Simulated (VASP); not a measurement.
# LaH3 (I4/mmm) in VASP: relaxation of cell and atoms with LDA

Aim: the relaxation of cell and atoms of LaH3 with LDA.

Everything below comes from runs of VASP 6.6.1. Logs are shortened: lines on timing, memory, paths and dates and some standing lists are left out, and cuts for length are marked.

## Step 1: The cell of the first run

It takes space group I4/mmm (No. 139, tetragonal). Conventional cell: a = 3.754 Å, b = 3.754 Å, c = 6.112 Å, α = 90.00°, β = 90.00°, γ = 90.00°. Within 3.2 Å of La (site symmetry 4/mmm) lie 14 H at 2.42 to 3.06 Å. Within 3.2 Å of H (site symmetry -4m2) lie 4 La at 2.42 Å and 10 H at 2.42 to 3.06 Å. Within 3.2 Å of H (site symmetry 4/mmm) lie 8 H at 2.42 Å and 6 La at 2.65 to 3.06 Å.

## Step 2: Relaxation of cell and atoms, LDA

The input, INCAR:

```
SYSTEM = LaH3
  PREC = Accurate
  ENCUT = 500
  EDIFF = 1E-7
  ISMEAR = 0
  SIGMA = 0.1
  LREAL = .False.
  LASPH = .True.
  NELM = 200
  ALGO = Normal
  ISIF = 3
  LWAVE = .False.
  LCHARG = .False.
  IBRION = 2
  NSW = 80
  EDIFFG = -0.02
  GGA_COMPAT = .False.
  NELMIN = 4
  LMAXMIX = 6
```

The input, KPOINTS:

```
Automatic mesh
0
Gamma
  7 7 8
  0 0 0
```

The input, POSCAR:

```
LaH3
1.0
   -1.8770680000      1.8770680000      3.0558590000
    1.8770680000     -1.8770680000      3.0558590000
    1.8770680000      1.8770680000     -3.0558590000
La H
1 3
Direct
    0.0000000000      0.0000000000      0.0000000000
    0.7500000000      0.2500000000      0.5000000000
    0.2500000000      0.7500000000      0.5000000000
    0.5000000000      0.5000000000      0.0000000000
```

Potentials or basis: VASP PAW LDA potentials, release 64 (La, H).

Launch:

```console
cat potpaw_LDA.64/La/POTCAR potpaw_LDA.64/H/POTCAR > POTCAR
mpirun -np 1 vasp_std > vasp.out
```

OUTCAR:

```text
SYSTEM = LaH3
   PREC = Accurate
   ENCUT = 500
   EDIFF = 1E-7
   ISMEAR = 0
   LREAL = .False.
   LASPH = .True.
   NELM = 200
   ISIF = 3
   IBRION = 2
   NSW = 80
   EDIFFG = -0.02
   NELMIN = 4

 ion  position               nearest neighbor table
   1  0.000  0.000  0.000-
   2  0.750  0.250  0.500-
   3  0.250  0.750  0.500-
   4  0.500  0.500  0.000-

  LATTYP: Found a body centered tetragonal cell.
 ALAT       =     3.7541360000
 C/A-ratio  =     1.6279958957

  Lattice vectors:

 A1 = (  -1.8770680000,   1.8770680000,   3.0558590000)
 A2 = (   1.8770680000,  -1.8770680000,   3.0558590000)
 A3 = (   1.8770680000,   1.8770680000,  -3.0558590000)

Analysis of symmetry for initial positions (statically):
=====================================================================
 Subroutine PRICEL returns:
 Original cell was already a primitive cell.

 Routine SETGRP: Setting up the symmetry group for a
 body centered tetragonal supercell.

 Subroutine GETGRP returns: Found 16 space group operations
 (whereof 16 operations were pure point group operations)
 out of a pool of 16 trial point group operations.

The static configuration has the point symmetry D_4h.

Analysis of symmetry for dynamics (positions and initial velocities):
=====================================================================
 Subroutine PRICEL returns:
 Original cell was already a primitive cell.

 Routine SETGRP: Setting up the symmetry group for a
 body centered tetragonal supercell.

 Subroutine GETGRP returns: Found 16 space group operations
 (whereof 16 operations were pure point group operations)
 out of a pool of 16 trial point group operations.

The dynamic configuration has the point symmetry D_4h.

 Subroutine INISYM returns: Found 16 space group operations
 (whereof 16 operations are pure point group operations),
 and found     1 'primitive' translations

----------------------------------------------------------------------------------------

                                     Primitive cell

  volume of cell :      43.0679

  direct lattice vectors                    reciprocal lattice vectors
    -1.877068000  1.877068000  3.055859000     0.000000000  0.266372875  0.163620115
     1.877068000 -1.877068000  3.055859000     0.266372875  0.000000000  0.163620115
[... 142 lines left out ...]
 conjugate gradient relaxation of ions
 non-spin polarized calculation
 Gauss-broadening in eV      SIGMA  =   0.10
  energy-cutoff  :      500.00
  volume of cell :       43.07
 maximum number of plane-waves:      1118
 NGX is ok and might be reduce to    30

--------------------------------------- Ionic step        1  -------------------------------------------

 number of electron      13.9999998 magnetization

 Free energy of the ion-electron system (eV)
  ---------------------------------------------------
  ext. energy  EPLUGINS =         0.00000000
  ---------------------------------------------------
  free energy    TOTEN  =       -18.57672164 eV

  energy without entropy =      -18.57666149  energy(sigma->0) =      -18.57669157

------------------------ aborting loop because EDIFF is reached ----------------------------------------

  FORCE on cell =-STRESS in cart. coord.  units (eV):
  Direction    XX          YY          ZZ          XY          YZ          ZX
  --------------------------------------------------------------------------------------
  -------------------------------------------------------------------------------------
  Total       -1.0966468     -1.0966468     -1.3906806      0.0000000      0.0000000     -0.0000000
  in kB      -40.7966062    -40.7966062    -51.7350261      0.0000000      0.0000000     -0.0000000
  external PRESSURE =     -44.4427461 kB  Pullay stress =       0.0000000 kB
[... 95 lines left out ...]
  FREE ENERGIE OF THE ION-ELECTRON SYSTEM (eV)
  ---------------------------------------------------
  free  energy   TOTEN  =       -18.6109679999 eV

  energy  without entropy=      -18.6107666392  energy(sigma->0) =      -18.61086732

[... ionic steps 4 to 9 ...]

--------------------------------------- Ionic step       10  -------------------------------------------

 number of electron      14.0000000 magnetization

------------------------ aborting loop because EDIFF is reached ----------------------------------------
[... 71 lines left out ...]
--------------------------------------- Ionic step       12  -------------------------------------------

 number of electron      14.0000000 magnetization

 Free energy of the ion-electron system (eV)
  ---------------------------------------------------
  ext. energy  EPLUGINS =         0.00000000
  ---------------------------------------------------
  free energy    TOTEN  =       -18.62301033 eV

  energy without entropy =      -18.62246628  energy(sigma->0) =      -18.62273830

 E-fermi :   8.1005     XC(G=0): -10.5380

 val. band max:        7.7609784465   @ k =  -0.1429   0.0000   0.1250
 cond. band min:       8.1558891868   @ k =   0.4286  -0.0000   0.0000
 fundamental gap:      0.3949107403
 Fermi energy:         8.1004552066

 k-point     1 :       0.0000    0.0000    0.0000
  band No.  band energies     occupation
      1     -24.9716      2.00000
      2      -8.1783      2.00000
      3      -8.1699      2.00000
      4      -8.1699      2.00000
      5      -0.0616      2.00000
      6       5.1094      2.00000
      7       8.2961      0.00566
      8       8.4377      0.00000
      9       8.4377      0.00000
     10       8.7809      0.00000
     11       9.3515      0.00000
[... 309 lines left out ...]
 k-point    24 :       0.1429    0.1429    0.1250
  band No.  band energies     occupation
      1     -24.8272      2.00000
      2      -9.1474      2.00000
      3      -8.5826      2.00000
      4      -8.3525      2.00000
      5       2.3310      2.00000
      6       3.3829      2.00000
      7       5.1176      2.00000
      8       8.9577      0.00000
      9       9.1370      0.00000
     10       9.5101      0.00000
     11       9.6417      0.00000

 [... further k-points ...]

------------------------ aborting loop because EDIFF is reached ----------------------------------------

  FORCE on cell =-STRESS in cart. coord.  units (eV):
  Direction    XX          YY          ZZ          XY          YZ          ZX
  --------------------------------------------------------------------------------------
  -------------------------------------------------------------------------------------
  Total       -0.0015872     -0.0015872     -0.0161416      0.0000000      0.0000000      0.0000000
  in kB       -0.0623631     -0.0623631     -0.6342212      0.0000000      0.0000000      0.0000000
  external PRESSURE =      -0.2529825 kB  Pullay stress =       0.0000000 kB
[... 19 lines left out ...]
  FREE ENERGIE OF THE ION-ELECTRON SYSTEM (eV)
  ---------------------------------------------------
  free  energy   TOTEN  =       -18.6230103276 eV

  energy  without entropy=      -18.6224662811  energy(sigma->0) =      -18.62273830

 reached required accuracy - stopping structural energy minimisation
```

Wall time 7.1 min (1 thread of Intel Xeon 8481C, shared host); peak memory 0.24 GiB.

What came out:

| Item | Value |
| --- | --- |
| Free energy | -18.6230 eV |
| Relaxed volume | 10.19 Å³/atom |
| Relaxed cell | a = 3.877 Å, b = 3.877 Å, c = 3.877 Å, α = 120.66°, β = 120.66°, γ = 88.87° |
| Space group after relaxing (to 0.1 Å) | Fm-3m (No. 225) |
| Energy gained by relaxing | 11.6 meV/atom |
| Ionic steps | 12 |
| Pressure after relaxing | 0.0 GPa |
| Band gap on the k mesh | zero (bands 7 and 8 overlap by 0.14 eV) |

The path:
```tsv
step	energy change (eV)	largest force (eV/Å)	pressure (GPa)	volume (Å³)
1	0.0000	0.0000	-4.44	43.07
2	-0.0326	0.0000	-1.01	41.23
3	-0.0342	0.0000	0.02	40.75
4	-0.0342	0.0000	0.13	40.70
5	-0.0348	0.0000	0.12	40.71
6	-0.0366	0.0000	0.12	40.71
7	-0.0399	0.0000	0.14	40.70
8	-0.0444	0.0000	0.25	40.66
9	-0.0437	0.0000	0.79	40.41
10	-0.0460	0.0000	0.43	40.58
11	-0.0389	0.0000	-2.20	41.82
12	-0.0463	0.0000	-0.03	40.78
```

Final structure:
```xyz
4
Lattice="-1.9190 1.9190 2.7682 1.9190 -1.9190 2.7682 1.9190 1.9190 -2.7682" Properties=species:S:1:pos:R:3 pbc="T T T"
La    0.0000    0.0000    0.0000
H     0.0000    1.9190    1.3841
H     1.9190    0.0000    1.3841
H     0.0000    0.0000    2.7682
```

Caveat: spin-orbit coupling is left out, which moves the levels of the heavy elements.

The gap in the log of VASP goes by the Fermi energy; the results here count the filled bands.